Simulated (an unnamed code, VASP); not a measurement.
**Two plane-wave programs on CoSn**

```
Sn Co
1.0
     5.24604    0.00000    0.00000
    -2.62302    4.54320    0.00000
     0.00000    0.00000    4.18759
Sn Co
3 3
Direct
  0.00000 0.00000 0.00000
  0.33333 0.66667 0.50000
  0.66667 0.33333 0.50000
  0.50000 0.00000 0.00000
  0.50000 0.50000 0.00000
  0.00000 0.50000 0.00000
```

Alike in both runs: task single point; functional PBEsol; k mesh 5 × 5 × 6; occupations fermi-dirac, width 0.05 eV; collinear spin; fixed moment 6 μB.

```csv
,VASP,unnamed code
version,VASP 6.6.1,unnamed code
potentials or method,"VASP PAW PBE potentials, release 64 (Sn_d, Co)",unnamed-code PAW
plane-wave cutoff (eV),520,420
valence electrons in the cell,69,93
```

|  | VASP | unnamed code | unnamed code less VASP |
| --- | --- | --- | --- |
| pressure (GPa) | 7.3 | 7.4 | +0.10 |
| traceless stress, the component that is largest in VASP (GPa) | 4.35 | 4.42 | +0.072 |
| net moment per atom (μB) | 1.00 | 1.00 | 0.000 |
| size of the moment on the site where the two differ most (μB) | 0.21 | 0.13 | -0.079 |

VASP's potentials were made for PBE, not for PBEsol. Site moments also hang on the region over which each program counts them. With one functional, cell and mesh, what is left measures potentials, basis and numerics. VASP's potentials hold 69 valence electrons a cell and the unnamed code's 93, so a difference there can come from the potentials and not from the codes.

Time and hardware:

- unnamed code: 14 s of wall time on 2 threads of an Arm Neoverse V2, started by `dft run input.yaml --threads 2 --pin off --max-ram 5632MiB --backend cpu --events-out ev --progress --plain --runs-dir out`.

Each time is that of a single run on a host shared with other jobs, which can slow it. A time includes anything else that the run computed. The unnamed code was a development build. These times show the scale of the cost.
